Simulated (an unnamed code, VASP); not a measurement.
**Two plane-wave programs on V2O5**

The input POSCAR:

```
V2O5
1.0
    3.5450000000      0.0000000000      0.0000000000
    0.0000000000     11.4980000000      0.0000000000
    0.0000000000      0.0000000000      4.3450000000
V O
4 10
Direct
    0.0000000000      0.1484624874      0.8844720250
    0.0000000000      0.8515375126      0.8844720250
    0.5000000000      0.6484624874      0.1155279750
    0.5000000000      0.3515375126      0.1155279750
    0.0000000000      0.3191332682      0.0053349900
    0.0000000000      0.6808667318      0.0053349900
    0.5000000000      0.8191332682      0.9946650100
    0.5000000000      0.1808667318      0.9946650100
    0.0000000000      0.0000000000      0.9958495982
    0.5000000000      0.5000000000      0.0041504018
    0.0000000000      0.1450294804      0.5198353543
    0.0000000000      0.8549705196      0.5198353543
    0.5000000000      0.6450294804      0.4801646457
    0.5000000000      0.3549705196      0.4801646457
```

Contents of INCAR.step1:

```
SYSTEM = V2O5
  PREC = Accurate
  ENCUT = 520
  ISMEAR = -1
  SIGMA = 0.02
  LREAL = .FALSE.
  LASPH = .TRUE.
  NELM = 80
  NBANDS = 69
  GGA = PE
  ALGO = Normal
  EDIFF = 1E-4
  LWAVE = .TRUE.
  LCHARG = .FALSE.
```

The input INCAR.step2:

```
SYSTEM = V2O5
  PREC = Accurate
  ENCUT = 520
  EDIFF = 1E-8
  ISMEAR = -1
  SIGMA = 0.02
  LREAL = .FALSE.
  LASPH = .TRUE.
  NELM = 80
  ALGO = Normal
  ISIF = 2
  LWAVE = .FALSE.
  LCHARG = .FALSE.
  METAGGA = R2SCAN
  LMIXTAU = .TRUE.
  LEFG = .TRUE.
  NBANDS = 69
  ISTART = 1
```

File KPOINTS:

```
regular mesh
0
G
  6 2 5
  0 0 0
```

Input for the unnamed code:

```yaml
crystal:
  lattice:
    - [3.545, 0.0, 0.0]
    - [0.0, 11.498, 0.0]
    - [0.0, 0.0, 4.345]
  atoms:
    - { symbol: V, position: [0.0, 0.1484624874, 0.884472025] }
    - { symbol: V, position: [0.0, 0.8515375126, 0.884472025] }
    - { symbol: V, position: [0.5, 0.6484624874, 0.115527975] }
    - { symbol: V, position: [0.5, 0.3515375126, 0.115527975] }
    - { symbol: O, position: [0.0, 0.3191332682, 0.00533499] }
    - { symbol: O, position: [0.0, 0.6808667318, 0.00533499] }
    - { symbol: O, position: [0.5, 0.8191332682, 0.99466501] }
    - { symbol: O, position: [0.5, 0.1808667318, 0.99466501] }
    - { symbol: O, position: [0.0, 0.0, 0.9958495982] }
    - { symbol: O, position: [0.5, 0.5, 0.0041504018] }
    - { symbol: O, position: [0.0, 0.1450294804, 0.5198353543] }
    - { symbol: O, position: [0.0, 0.8549705196, 0.5198353543] }
    - { symbol: O, position: [0.5, 0.6450294804, 0.4801646457] }
    - { symbol: O, position: [0.5, 0.3549705196, 0.4801646457] }
kpoints:
  mp_grid: { grid: [6, 2, 5] }
scf:
  occupations: { method: fermi_dirac, width: 0.02 }
hamiltonian:
  xc: r2scan
  pseudopotentials: { kind: paw }
output:
  forces: true
  stress: true
  populations: true
  efg:
    quadrupole_moments_barn: { V: -0.052, O: -0.02558 }
    contact_densities: true
```

Alike in both runs: task electric field gradients; functional r2SCAN; k mesh 6 × 2 × 5; occupations fermi-dirac, width 0.02 eV; no spin polarisation.

|  | VASP | unnamed code |
| --- | --- | --- |
| version | VASP 6.6.1 | unnamed code |
| potentials or method | VASP PAW PBE potentials, release 64 (V_sv, O) | plane-wave PAW, scalar-relativistic |
| plane-wave cutoff (eV) | 520 | 500 |
| valence electrons in the cell | 112 | 112 |

|  | VASP | unnamed code | unnamed code less VASP |
| --- | --- | --- | --- |
| gap on the k mesh at the Fermi level (eV) | 2.19 | 2.18 | -0.004 |
| pressure (GPa) | 0.3 | -1.5 | -1.78 |
| traceless stress, the component that is largest in VASP (GPa) | 0.52 | -1.76 | -2.280 |
| rms of the force components (eV/Å) | 0.124 | 0.226 | +0.1016 |
| size of Vzz on the site where it differs most (V/Å²) | 11.2 | 8.2 | -2.97 |

VASP's potentials were made for PBE, not for r2SCAN. Atom by atom the forces differ by 0.327 eV/Å (rms over components). The functional is the same, so the differences come from potentials, cutoffs and numerics.

Cost of the runs:

|  | unnamed code | VASP |
| --- | --- | --- |
| wall time | 33 s | not given |
| run on | 1 thread | 1 core |
| processor | Intel Xeon Platinum 8488C (Sapphire Rapids) | AMD EPYC 9R45 (Zen 5) |
| launch command | `dft run input.yaml --threads 1 --pin off --max-ram 2560MiB --backend cpu --events-out ev --progress --plain --runs-dir out` | `mpirun -np 1 vasp_std > vasp.out` |

Each time is that of a single run on a shared host, so it is rough. A time includes anything else that the run computed. The unnamed code was a development build.
